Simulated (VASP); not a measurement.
# Zn7Cu in VASP: single point with PBE

Aim: the single point of Zn7Cu with PBE.

Program: VASP 6.6.1. These are calculated values, not measurements. Logs are shortened: lines on timing, memory, paths and dates and some standing lists are left out, and cuts for length are marked.

### 1 The cell of the first run

The typed cell holds 16 atoms: a = 5.505 Å, b = 6.448 Å, c = 6.448 Å, α = 90.43°, β = 90.00°, γ = 90.00°.

### 2 Single point, PBE

Input file INCAR:

```
SYSTEM = Zn7Cu
PREC = Accurate ; ENCUT = 520
EDIFF = 1E-6 ; ISMEAR = 0
SIGMA = 0.1 ; LREAL = Auto
LASPH = .TRUE. ; NELM = 60
ALGO = Normal ; ISIF = 2
LWAVE = .FALSE. ; LCHARG = .FALSE.
GGA = PE ; ISYM = 0
NBANDS = 109
```

Input file KPOINTS:

```
Automatic mesh
0
Gamma
  2 2 2
  0.5 0.5 0.5
```

Input file POSCAR:

```
Zn7Cu
1.0
    5.5045226286     -0.0000085945      0.0000134723
   -0.0000085945      6.4476928900     -0.0239710484
    0.0000134723     -0.0239710484      6.4476811843
Cu Zn
2 14
Direct
    0.9996168831      0.5400458626     -0.0393153569
   -0.0003844936      1.0400630959      0.4606913859
    0.9996232189      0.9559171510      0.0448432649
    0.4996202947     -0.0372658796      0.0380051698
    0.2437286271      0.2898933082      0.2108405662
    0.4996203542      0.5397282921      0.9609846869
    0.4996212119      1.0397284756      0.4609819312
    0.7555049494      0.2899115177      0.2108650978
   -0.0003808850      0.4559283128      0.5448535336
    0.2464611000      0.7114367781      0.2892665877
    0.2464703972      0.2114352794      0.7892627861
    0.4996277847      0.4627288374      0.5379963553
    0.7527758512      0.7114635752      0.2892888273
    0.7527784443      0.2114582052      0.7892864613
    0.2437338822      0.7898851431      0.7108369761
    0.7555035551      0.7899093521      0.7108620966
```

Potentials or basis: VASP PAW PBE potentials, release 64 (Cu, Zn).

The run is started by

```sh
$ cat potpaw_PBE.64/Cu/POTCAR potpaw_PBE.64/Zn/POTCAR > POTCAR
$ mpirun -np 1 vasp_std > vasp.out
```

OUTCAR:

```text
SYSTEM = Zn7Cu
   PREC = Accurate
   ENCUT = 520
   EDIFF = 1E-6
   ISMEAR = 0
   LREAL = Auto
   LASPH = .TRUE.
   NELM = 60
   ISIF = 2
   GGA = PE
   ISYM = 0

 ion  position               nearest neighbor table
   1  1.000  0.540  0.961-  16 2.65  15 2.65   5 2.65   8 2.65   9 2.73   3 2.73  10 2.74  14 2.74
                            13 2.74  11 2.74   6 2.75   6 2.75
   2  1.000  0.040  0.461-   8 2.65   5 2.65  16 2.65  15 2.65   3 2.73   9 2.73  11 2.74  14 2.74
                            13 2.74  10 2.74   7 2.75   7 2.75
   3  1.000  0.956  0.045-  13 2.62  10 2.62  11 2.70  14 2.70   2 2.73   1 2.73   5 2.75  16 2.75
                             8 2.75  15 2.75   4 2.75   4 2.75
   4  0.500  0.963  0.038-  11 2.67  14 2.67  13 2.69  10 2.69   3 2.75   3 2.75  16 2.76   5 2.76
                            15 2.76   8 2.76   7 2.77   6 2.77
   5  0.244  0.290  0.211-   2 2.65   1 2.65   6 2.69   8 2.69   7 2.69   3 2.75   9 2.75  10 2.76
                            11 2.76   4 2.76  12 2.76   8 2.82
   6  0.500  0.540  0.961-   5 2.69   8 2.69  16 2.69  15 2.69   1 2.75   1 2.75  14 2.76  10 2.76
                            11 2.76  13 2.76  12 2.77   4 2.77
   7  0.500  0.040  0.461-  15 2.69  16 2.69   8 2.69   5 2.69   2 2.75   2 2.75  13 2.76  11 2.76
                            10 2.76  14 2.76   4 2.77  12 2.77
   8  0.756  0.290  0.211-   2 2.65   1 2.65   6 2.69   5 2.69   7 2.69   9 2.75   3 2.75  13 2.76
                            14 2.76  12 2.76   4 2.76   5 2.82
   9  1.000  0.456  0.545-  14 2.62  11 2.62  10 2.70  13 2.70   1 2.73   2 2.73  15 2.75  16 2.75
                             8 2.75   5 2.75  12 2.75  12 2.75
  10  0.246  0.711  0.289-   3 2.62  12 2.67   4 2.69   9 2.70  13 2.72   1 2.74   2 2.74   6 2.76
                             7 2.76   5 2.76  15 2.76  13 2.79
  11  0.246  0.211  0.789-   9 2.62   4 2.67  12 2.69   3 2.70  14 2.72   2 2.74   1 2.74   7 2.76
                             6 2.76  15 2.76   5 2.76  14 2.79
  12  0.500  0.463  0.538-  13 2.67  10 2.67  14 2.69  11 2.69   9 2.75   9 2.75   8 2.76   5 2.76
                            15 2.76  16 2.76   6 2.77   7 2.77
  13  0.753  0.711  0.289-   3 2.62  12 2.67   4 2.69   9 2.70  10 2.72   2 2.74   1 2.74   7 2.76
                             6 2.76   8 2.76  16 2.76  10 2.79
  14  0.753  0.211  0.789-   9 2.62   4 2.67  12 2.69   3 2.70  11 2.72   1 2.74   2 2.74   6 2.76
                             7 2.76  16 2.76   8 2.76  11 2.79
  15  0.244  0.790  0.711-   1 2.65   2 2.65   7 2.69  16 2.69   6 2.69   9 2.75   3 2.75  11 2.76
                            10 2.76  12 2.76   4 2.76  16 2.82
  16  0.756  0.790  0.711-   1 2.65   2 2.65   7 2.69  15 2.69   6 2.69   9 2.75   3 2.75  14 2.76
                            13 2.76   4 2.76  12 2.76  15 2.82

IMPORTANT INFORMATION: All symmetrisations will be switched off!
NOSYMM: (Re-)initialisation of all symmetry stuff for point group C_1.

----------------------------------------------------------------------------------------

                                     Primitive cell

  volume of cell :     228.8345

  direct lattice vectors                    reciprocal lattice vectors
     5.504522629 -0.000008595  0.000013472     0.181668796  0.000000241 -0.000000379
    -0.000008595  6.447692890 -0.023971048     0.000000241  0.155096379  0.000576614
     0.000013472 -0.023971048  6.447681184    -0.000000379  0.000576614  0.155096661

  length of vectors
     5.504522629  6.447737449  6.447725744     0.181668796  0.155097451  0.155097733

  position of ions in fractional coordinates (direct lattice)
     0.999616883  0.540045863  0.960684643
     0.999615506  0.040063096  0.460691386
     0.999623219  0.955917151  0.044843265
     0.499620295  0.962734120  0.038005170
     0.243728627  0.289893308  0.210840566
     0.499620354  0.539728292  0.960984687
[... 8 lines left out ...]
     0.243733882  0.789885143  0.710836976
     0.755503555  0.789909352  0.710862097

  ion indices of the primitive-cell ions
   primitive index   ion index
                 1           1
                 2           2
                 3           3
                 4           4
                 5           5
                 6           6
[... 8 lines left out ...]
                15          15
                16          16

----------------------------------------------------------------------------------------

 KPOINTS: Automatic mesh

Automatic generation of k-mesh.
 Grid dimensions read from file:
 generate k-points for:    2    2    2

 Generating k-lattice:

  Cartesian coordinates                     Fractional coordinates (reciprocal lattice)
     0.090834398  0.000000120 -0.000000189     0.500000000 -0.000000000 -0.000000000
     0.000000120  0.077548190  0.000288307    -0.000000000  0.500000000 -0.000000000
    -0.000000189  0.000288307  0.077548330     0.000000000  0.000000000  0.500000000

  Length of vectors
     0.090834398  0.077548726  0.077548866

  Shift w.r.t. Gamma in fractional coordinates (k-lattice)
     0.500000000  0.500000000  0.500000000

 Subroutine IBZKPT returns following result:
 ===========================================

 Found      4 irreducible k-points:

 Following reciprocal coordinates:
            Coordinates               Weight
  0.250000  0.250000  0.250000      2.000000
  0.250000 -0.250000 -0.250000      2.000000
  0.250000 -0.250000  0.250000      2.000000
  0.250000  0.250000 -0.250000      2.000000
   k-points           NKPTS =      4   k-points in BZ     NKDIM =      4   number of bands    NBANDS=    109
   number of dos      NEDOS =    301   number of ions     NIONS =     16
   total plane-waves  NPLWV =  96768
   dimension x,y,z NGX =    42 NGY =   48 NGZ =   48
   dimension x,y,z NGXF=    84 NGYF=   96 NGZF=   96
   ions per type =               2  14
   NGX,Y,Z   is equivalent  to a cutoff of  12.68, 12.38, 12.38 a.u.
   NGXF,Y,Z  is equivalent  to a cutoff of  25.37, 24.75, 24.75 a.u.
 SYSTEM =  Zn7Cu
   PREC   = accura    normal or accurate (medium, high low for compatibility)
   ISTART =      0    job   : 0-new  1-cont  2-samecut
   ICHARG =      2    charge: 1-file 2-atom 10-const
   ISPIN  =      1    spin polarized calculation?
   LNONCOLLINEAR =      F non collinear calculations
   LSORBIT =      F    spin-orbit coupling
   LASPH  =      T    aspherical Exc in radial PAW
   ENCUT  =  520.0 eV  38.22 Ry    6.18 a.u.  10.23 11.99 11.99*2*pi/ulx,y,z
   NELM   =     60;   NELMIN=  2; NELMDL= -5     # of ELM steps
   EDIFF  = 0.1E-05   stopping-criterion for ELM
   LREAL  =      T    real-space projection
   EDIFFG = 0.1E-04   stopping-criterion for IOM
   NSW    =      0    number of steps for IOM
   IBRION =     -1    ionic relax: 0-MD 1-quasi-New 2-CG
   NFREE  =      0    steps in history (QN), initial steepest desc. (CG)
   ISIF   =      2    stress and relaxation
   ISYM   =      0    0-nonsym 1-usesym 2-fastsym
   POTIM  = 0.5000    time-step for ionic-motion
   TEBEG  =    0.0;   TEEND  =   0.0 temperature during run
   PSTRESS=    0.0 pullay stress
   NELECT =     190.0000    total number of electrons
   NUPDOWN=      -1.0000    fix difference up-down
   EMIN   =  10.00;   EMAX   =-10.00  energy-range for DOS
   EFERMI =   0.00;   METHOD = LEGACY
   ISMEAR =     0;   SIGMA  =   0.10  broadening in eV -4-tet -1-fermi 0-gaus
   EFERMI_NEDOS =   21; number of points for ismear=-14 and -15
   IALGO  =     38    algorithm
   IMIX   =      4    mixing-type and parameters
     AMIX     =   0.40;   BMIX     =  1.00
     AMIX_MAG =   1.60;   BMIX_MAG =  1.00
  volume/ion in A,a.u.               =      14.30        96.52
  Fermi-wavevector in a.u.,A,eV,Ry     =   1.538694  2.907709 32.212859  2.367578
  Thomas-Fermi vector in A             =   2.645026
   LORBIT       =      0    0 simple, 1 ext, 2 COOP (PROOUT), +10 PAW based schemes
   GGA     = PE    functional components
   LHFCALC =     F    Hartree Fock is set to
   AEXX    =    0.0000 exact exchange contribution
   IVDW    =     0    specifies the selected vdW correction
   LEPSILON=     F    determine dielectric tensor
   LRPA    =     F    only Hartree local field effects (RPA)
 non-spin polarized calculation
 Gauss-broadening in eV      SIGMA  =   0.10
  energy-cutoff  :      520.00
  volume of cell :      228.83
 maximum number of plane-waves:      6168
 NGX is ok and might be reduce to    40

 number of electron     190.0000005 magnetization

 Free energy of the ion-electron system (eV)
  ---------------------------------------------------
  ext. energy  EPLUGINS =         0.00000000
  ---------------------------------------------------
  free energy    TOTEN  =       -23.98862653 eV

  energy without entropy =      -23.98862653  energy(sigma->0) =      -23.98862653

 E-fermi :   3.5377     XC(G=0): -11.8630

 val. band max:        3.0608138267   @ k =   0.2500   0.2500  -0.2500
 cond. band min:       4.7002237487   @ k =   0.2500  -0.2500  -0.2500
 fundamental gap:      1.6394099220
 Fermi energy:         3.5377375407

 k-point     1 :       0.2500    0.2500    0.2500
  band No.  band energies     occupation
      1      -6.0008      2.00000
      2      -4.7226      2.00000
      3      -4.6273      2.00000
      4      -4.6147      2.00000
      5      -4.5869      2.00000
      6      -4.5473      2.00000
[... 99 lines left out ...]
    106       8.1666      0.00000
    107       8.2396      0.00000

 k-point     2 :       0.2500   -0.2500   -0.2500
  band No.  band energies     occupation
      1      -6.0008      2.00000
      2      -4.7227      2.00000
      3      -4.6273      2.00000
      4      -4.6147      2.00000
      5      -4.5869      2.00000
      6      -4.5473      2.00000
[... 99 lines left out ...]
    106       8.1665      0.00000
    107       8.2396      0.00000

 k-point     3 :       0.2500   -0.2500    0.2500
  band No.  band energies     occupation
      1      -5.9997      2.00000
      2      -4.7614      2.00000
      3      -4.6078      2.00000
      4      -4.5421      2.00000
      5      -4.5319      2.00000
      6      -4.5081      2.00000
[... 99 lines left out ...]
    106       8.0994      0.00000
    107       8.2037      0.00000

 k-point     4 :       0.2500    0.2500   -0.2500
  band No.  band energies     occupation
      1      -5.9997      2.00000
      2      -4.7614      2.00000
      3      -4.6078      2.00000
      4      -4.5421      2.00000
      5      -4.5319      2.00000
      6      -4.5081      2.00000
[... 99 lines left out ...]
    106       8.0994      0.00000
    107       8.2037      0.00000
 [bands above 107 left out]

------------------------ aborting loop because EDIFF is reached ----------------------------------------

  FORCE on cell =-STRESS in cart. coord.  units (eV):
  Direction    XX          YY          ZZ          XY          YZ          ZX
  --------------------------------------------------------------------------------------
  -------------------------------------------------------------------------------------
  Total        0.5802798      0.7190884      0.7216591      0.0003573     -0.0743193     -0.0006033
  in kB        4.0628099      5.0346735      5.0526718      0.0025018     -0.5203438     -0.0042240
  external PRESSURE =       4.7167184 kB  Pullay stress =       0.0000000 kB

 VOLUME and BASIS-vectors are now :
 -----------------------------------------------------------------------------
  energy-cutoff  :      520.00
  volume of cell :      228.83
      direct lattice vectors                 reciprocal lattice vectors
     5.504522629 -0.000008595  0.000013472     0.181668796  0.000000241 -0.000000379
    -0.000008595  6.447692890 -0.023971048     0.000000241  0.155096379  0.000576614
     0.000013472 -0.023971048  6.447681184    -0.000000379  0.000576614  0.155096661

 POSITION                                       TOTAL-FORCE (eV/Angst)
 -----------------------------------------------------------------------------------
      5.50242      3.45901      6.18126         0.000195     -0.003252      0.003783
      5.50241      0.24726      2.96944         0.000256     -0.003583      0.003731
      5.50244      6.16238      0.26623         0.000074      0.009753     -0.009744
      2.75016      6.20650      0.22197        -0.000404     -0.001371      0.001562
      1.34161      1.86409      1.35249         0.008331     -0.000074     -0.000101
      2.75018      3.45696      6.18319         0.000123     -0.001437      0.001946
[... 8 lines left out ...]
      1.34164      5.07590      4.56432         0.008279      0.000112     -0.000160
      4.15869      5.07605      4.56449        -0.008464     -0.000294     -0.000182
 -----------------------------------------------------------------------------------
    total drift:                               -0.000163      0.002745     -0.007206

  FREE ENERGIE OF THE ION-ELECTRON SYSTEM (eV)
  ---------------------------------------------------
  free  energy   TOTEN  =       -23.9886265272 eV

  energy  without entropy=      -23.9886265272  energy(sigma->0) =      -23.98862653
```

It took 5.2 min on 1 thread of Intel Xeon Platinum 8259CL at 2.50GHz (Skylake/Cascade Lake), shared host; peak memory 0.33 GiB.

Results:

- Free energy: -23.9886 eV
- Pressure: 0.5 GPa
- Largest force: 0.014 eV/Å
- Band gap on the k mesh: 1.64 eV

Forces on the atoms (eV/Å):
```
Cu   0.000 -0.003  0.004
Cu   0.000 -0.004  0.004
Zn   0.000  0.010 -0.010
Zn   0.000 -0.001  0.002
Zn   0.008  0.000  0.000
Zn   0.000 -0.001  0.002
Zn   0.000 -0.001  0.002
Zn  -0.008  0.000  0.000
Zn   0.000  0.010 -0.010
Zn   0.002 -0.001  0.001
Zn   0.002 -0.001  0.001
Zn  -0.001 -0.001  0.002
Zn  -0.002 -0.002  0.001
Zn  -0.002 -0.002  0.002
Zn   0.008  0.000  0.000
Zn  -0.008  0.000  0.000
```

Stress tensor (GPa, compression positive):
```
 0.41  0.00  0.00
 0.00  0.50 -0.05
 0.00 -0.05  0.51
```

Levels at points of the mesh, in eV from the valence-band top:
| k point | band 93 | band 94 | band 95 | band 96 | band 97 | band 98 |
| --- | --- | --- | --- | --- | --- | --- |
| (0.25, 0.25, 0.25) | -0.45 | -0.34 | -0.13 | 1.64 | 1.69 | 1.97 |

Caveat: the k points lie up to 0.57 Å⁻¹ apart; a shifted mesh leaves out Γ, where band edges can lie. A k mesh can miss the band edges.
